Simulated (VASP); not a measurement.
YCdC4N4:

```
Y Cd C N
1.0
     6.21344    0.00000    0.00000
     0.00000    6.21344    0.00000
     0.00000    0.00000    6.21344
Y Cd C N
1 1 4 4
Direct
  0.50000 0.50000 0.50000
  0.00000 0.00000 0.00000
  0.18593 0.18593 0.18593
  0.18593 0.81407 0.81407
  0.81407 0.18593 0.81407
  0.81407 0.81407 0.18593
  0.29465 0.29465 0.29465
  0.29465 0.70535 0.70535
  0.70535 0.29465 0.70535
  0.70535 0.70535 0.29465
```

- Program: VASP 6.6.1
- Task: relaxation of cell and atoms
- Functional: PBE
- Potentials or basis: VASP PAW PBE potentials, release 64 (Y_sv, Cd, C, N)
- Cutoff: 600 eV
- k mesh: 4 × 4 × 4
- Occupations: gaussian, width 0.1 eV
- Spin: no spin polarisation

At the start: pressure 7.9 GPa; volume 23.99 Å³/atom.

**Question.** How do energy, volume and symmetry change on relaxing?

**Answer.** Over 11 steps the energy falls by 124.3 meV/atom and the volume is 28.07 Å³/atom (+17.0 %); space group P-43m (No. 215, to 0.1 Å) before and after.

Step by step:
```tsv
step	energy change (eV)	largest force (eV/Å)	pressure (GPa)	volume (Å³)
1	0.0000	1.7028	7.89	239.88
2	-1.2034	0.4511	-0.12	283.28
3	-1.2043	0.4432	-0.28	284.74
4	-1.2013	1.4046	-1.20	283.56
5	-1.2144	0.7238	-0.73	284.19
6	-1.2231	0.6163	-0.59	283.58
7	-1.2398	0.2910	-0.17	281.77
8	-1.2298	0.3674	0.75	278.16
9	-1.2431	0.0773	0.12	280.58
10	-1.2431	0.0640	0.14	280.51
11	-1.2433	0.0173	0.14	280.68
```

Final structure:
```yaml
crystal:
  lattice:
    - [6.54745, 0.00000, 0.00000]
    - [0.00000, 6.54745, 0.00000]
    - [0.00000, 0.00000, 6.54745]
  atoms:
    - { symbol: Y, position: [0.50000, 0.50000, 0.50000] }
    - { symbol: Cd, position: [0.00000, 0.00000, 0.00000] }
    - { symbol: C, position: [0.19606, 0.19606, 0.19606] }
    - { symbol: C, position: [0.19606, 0.80394, 0.80394] }
    - { symbol: C, position: [0.80394, 0.19606, 0.80394] }
    - { symbol: C, position: [0.80394, 0.80394, 0.19606] }
    - { symbol: N, position: [0.30008, 0.30008, 0.30008] }
    - { symbol: N, position: [0.30008, 0.69992, 0.69992] }
    - { symbol: N, position: [0.69992, 0.30008, 0.69992] }
    - { symbol: N, position: [0.69992, 0.69992, 0.30008] }
```

Caveat: the volume moved by over 15 % at a fixed basis, so the end points are rough; an odd number of electrons without spin polarisation forces a metal; a magnetic or distorted state may lie lower.

The PBE cell relaxation behind this (10 atoms in its input) took 8.4 min of wall time on one MPI rank of AMD EPYC 9R45 (Zen 5). Command: `mpirun -np 1 vasp_std > vasp.out`. The host was shared with other jobs.
